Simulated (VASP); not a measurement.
# Ta3N in VASP: a series of runs, part 2 of 2

VASP 6.6.1. The steps go on from the part before.

### Step 5. Single point, PBE, collinear spin

This run uses another cell than the first one, of 16.85 Å³/atom.

Contents of INCAR:

```
PREC = Accurate ; ENCUT = 600
EDIFF = 1E-6 ; ISMEAR = 0
SIGMA = 0.1 ; LREAL = False
LASPH = True ; NELM = 200
ALGO = Normal ; ISIF = 2
LWAVE = False ; LCHARG = True
ISPIN = 2 ; MAGMOM = 1 1 1 0
LORBIT = 11 ; LMAXMIX = 4
GGA = PE ; LELF = True
LVHAR = True ; NBANDS = 31
GGA_COMPAT = False
```

Contents of KPOINTS:

```
Automatic mesh
0
Gamma
  4 4 4
```

Contents of POSCAR:

```
Ta3N
1.0
    4.0696946660      0.0000000000      0.0000000000
    0.0000000000      4.0696946660      0.0000000000
    0.0000000000      0.0000000000      4.0696946660
Ta N
3 1
Direct
    0.5000000000      0.0000000000      0.0000000000
    0.0000000000      0.5000000000      0.0000000000
    0.0000000000      0.0000000000      0.5000000000
    0.0000000000      0.0000000000      0.0000000000
```

Potentials or basis: VASP PAW PBE potentials, release 64 (Ta_pv, N).

On the command line:

```bash
cat potpaw_PBE.64/Ta_pv/POTCAR potpaw_PBE.64/N/POTCAR > POTCAR
mpirun -np 1 vasp_std > vasp.out
```

OUTCAR:

```text
PREC = Accurate
   ENCUT = 600
   EDIFF = 1E-6
   ISMEAR = 0
   LREAL = False
   LASPH = True
   NELM = 200
   ISIF = 2
   ISPIN = 2
   LORBIT = 11
   GGA = PE

 ion  position               nearest neighbor table
   1  0.500  0.000  0.000-   4 2.03   4 2.03   2 2.88   3 2.88   2 2.88   2 2.88   3 2.88   3 2.88
                             3 2.88   2 2.88
   2  0.000  0.500  0.000-   4 2.03   4 2.03   1 2.88   3 2.88   1 2.88   3 2.88   3 2.88   3 2.88
                             1 2.88   1 2.88
   3  0.000  0.000  0.500-   4 2.03   4 2.03   1 2.88   1 2.88   2 2.88   2 2.88   2 2.88   2 2.88
                             1 2.88   1 2.88
   4  0.000  0.000  0.000-   1 2.03   2 2.03   3 2.03   3 2.03   2 2.03   1 2.03

  LATTYP: Found a simple cubic cell.
 ALAT       =     4.0696946660

  Lattice vectors:

 A1 = (   4.0696946660,   0.0000000000,   0.0000000000)
 A2 = (   0.0000000000,   4.0696946660,   0.0000000000)
[... 873 lines left out ...]

------------------------ aborting loop because EDIFF is reached ----------------------------------------

  FORCE on cell =-STRESS in cart. coord.  units (eV):
  Direction    XX          YY          ZZ          XY          YZ          ZX
  --------------------------------------------------------------------------------------
  -------------------------------------------------------------------------------------
  Total        8.9697084      8.9697084      8.9697084      0.0000000     -0.0000000      0.0000000
  in kB      213.2079646    213.2079646    213.2079646      0.0000000     -0.0000000      0.0000000
  external PRESSURE =     213.2079646 kB  Pullay stress =       0.0000000 kB

 VOLUME and BASIS-vectors are now :
 -----------------------------------------------------------------------------
  energy-cutoff  :      600.00
  volume of cell :       67.40
      direct lattice vectors                 reciprocal lattice vectors
     4.069694666  0.000000000  0.000000000     0.245718680  0.000000000  0.000000000
     0.000000000  4.069694666  0.000000000     0.000000000  0.245718680  0.000000000
     0.000000000  0.000000000  4.069694666     0.000000000  0.000000000  0.245718680

 POSITION                                       TOTAL-FORCE (eV/Angst)
 -----------------------------------------------------------------------------------
      2.03485      0.00000      0.00000         0.000000      0.000000      0.000000
      0.00000      2.03485      0.00000         0.000000      0.000000      0.000000
      0.00000      0.00000      2.03485         0.000000      0.000000      0.000000
      0.00000      0.00000      0.00000         0.000000      0.000000      0.000000
 -----------------------------------------------------------------------------------
    total drift:                                0.000000      0.000000     -0.000000

  FREE ENERGIE OF THE ION-ELECTRON SYSTEM (eV)
  ---------------------------------------------------
  free  energy   TOTEN  =       -42.1848949960 eV

  energy  without entropy=      -42.1717282570  energy(sigma->0) =      -42.17831163

 total charge

# of ion       s       p       d       tot
------------------------------------------
    1        0.352   6.202   2.501   9.054
    2        0.352   6.202   2.501   9.054
    3        0.352   6.202   2.501   9.054
    4        1.264   2.673   0.000   3.937
--------------------------------------------------
tot          2.320  21.277   7.503  31.100

 magnetization (x)

# of ion       s       p       d       tot
------------------------------------------
    1       -0.000  -0.000  -0.000  -0.000
    2       -0.000  -0.000  -0.000  -0.000
    3       -0.000  -0.000  -0.000  -0.000
    4        0.000   0.000   0.000   0.000
--------------------------------------------------
tot         -0.000  -0.000  -0.000  -0.000
```

stdout:

```text
POSCAR found type information on POSCAR TaN
 POSCAR found :  2 types and       4 ions
 scaLAPACK will be used
 LDA part: xc-table for (Slater+PW92), standard interpolation
 POSCAR, INCAR and KPOINTS ok, starting setup
 FFT: planning ... GRIDC
 FFT: planning ... GRID_SOFT
 FFT: planning ... GRID
 WAVECAR not read
 entering main loop
```

Wall time 60 s (1 thread of Intel Xeon 8481C, shared host); peak memory 0.25 GiB.

What came out:

| Item | Value |
| --- | --- |
| Free energy | -42.1849 eV |
| Pressure | 21.3 GPa |
| Band gap on the k mesh | zero (filled and empty bands overlap) |
| Net moment | 0.00 μB per cell |
| Valence electrons inside the program's atomic spheres | Ta 9.05; N 3.94 |

Caveat: the k points lie up to 0.39 Å⁻¹ apart; spin-orbit coupling is left out, which moves the levels of the heavy elements.

### Step 6. Summary

| task | spin | cell | k mesh | gap on the mesh (eV) | pressure (GPa) |
| --- | --- | --- | --- | --- | --- |
| relaxation of cell and atoms | off | relaxed from a = 3.898, b = 3.898, c = 3.858 Å, 4 atoms, atomic positions A | 4 × 4 × 4 | none | 0.0 |
| single point | off | a = 3.899 Å, 4 atoms, atomic positions A | 6 × 6 × 6 | none | 9.7 |
| single point | off | a = 3.898, b = 3.898, c = 3.858 Å, 4 atoms, atomic positions A | 6 × 6 × 6 | none | 12.1 |
| single point | collinear | a = 4.070 Å, 4 atoms, atomic positions B | 4 × 4 × 4 | none | 21.3 |

Alike in all rows: level PBE; potentials or basis VASP PAW PBE potentials, release 64 (Ta_pv, N); cutoff (eV) 600; smearing gaussian 0.1 eV.

Caveats: some runs use coarse meshes; spin-orbit coupling is left out, which moves the levels of the heavy elements; the cell stands under pressure (at least some runs); a cell axis changed by over 15 % at a fixed basis, so the end point is rough (at least some runs).

Total energies depend on the potentials used, so only differences within one code and one set of settings carry meaning.
